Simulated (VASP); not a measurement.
## ZrO2: single point with LDA

ZrO2:

```
CELL_PARAMETERS angstrom
5.21316 0.00000 0.00000
0.00000 5.01514 0.00000
0.00000 0.00000 5.03010
ATOMIC_POSITIONS crystal
Zr 0.96847 0.73224 0.75342
Zr 0.03153 0.26776 0.25342
Zr 0.46847 0.26776 0.75342
Zr 0.53153 0.73224 0.25342
O 0.63203 0.92829 0.89022
O 0.36797 0.07171 0.39022
O 0.13203 0.07171 0.89022
O 0.86797 0.92829 0.39022
O 0.76574 0.46055 0.00036
O 0.23426 0.53945 0.50036
O 0.26574 0.53945 0.00036
O 0.73426 0.46055 0.50036
```

```
Program             : VASP 6.6.1
Task                : single point
Functional          : LDA
Potentials or basis : VASP PAW LDA potentials, release 64 (Zr_sv, O)
Cutoff              : 600 eV
k mesh              : 4 × 4 × 4
Occupations         : fermi-dirac, width 0.02 eV
Spin                : no spin polarisation
```

```json
{
 "Pressure": "0.6 GPa",
 "Largest force": "0.017 eV/Å",
 "Band gap on the k mesh": "3.88 eV (least direct gap 3.97 eV)"
}
```

Forces in eV/Å, atoms in the order of the input:
```
Zr   0.010 -0.014  0.002
Zr  -0.010  0.014  0.002
Zr   0.010  0.014  0.002
Zr  -0.010 -0.014  0.002
O    0.004 -0.017  0.001
O   -0.004  0.017  0.001
O    0.004  0.017  0.001
O   -0.004 -0.017  0.001
O   -0.012 -0.012 -0.002
O    0.012  0.012 -0.002
O   -0.012  0.012 -0.002
O    0.012 -0.012 -0.002
```

Stress tensor (GPa, compression positive):
```
0.56 0.00 0.00
0.00 0.71 0.00
0.00 0.00 0.55
```

Levels at points of the mesh, in eV from the valence-band top:
```csv
k point,band 46,band 47,band 48,band 49,band 50,band 51
"(0.00, 0.00, 0.00)",-0.25,-0.11,0.00,4.43,4.46,4.66
"(0.50, 0.00, 0.00)",-0.68,-0.43,-0.43,4.61,4.61,4.99
"(0.00, 0.50, 0.00)",-0.38,-0.19,-0.09,3.88,4.32,4.43
"(0.50, 0.50, 0.00)",-0.69,-0.47,-0.47,4.21,4.21,4.51
"(0.00, 0.00, 0.50)",-0.35,-0.27,-0.27,4.05,4.05,4.62
"(0.50, 0.00, 0.50)",-0.71,-0.71,-0.71,4.57,4.57,4.57
"(0.00, 0.50, 0.50)",-0.97,-0.39,-0.39,3.99,3.99,4.29
"(0.50, 0.50, 0.50)",-0.84,-0.84,-0.84,4.10,4.10,4.10
```

It took 6.5 min on 1 thread of AMD EPYC 9755 128-Core Processor, with other jobs on the host, peak memory 0.28 GiB.

A k mesh can miss the band edges. Expect the measured gap to be larger: semilocal functionals such as LDA lack the derivative discontinuity.
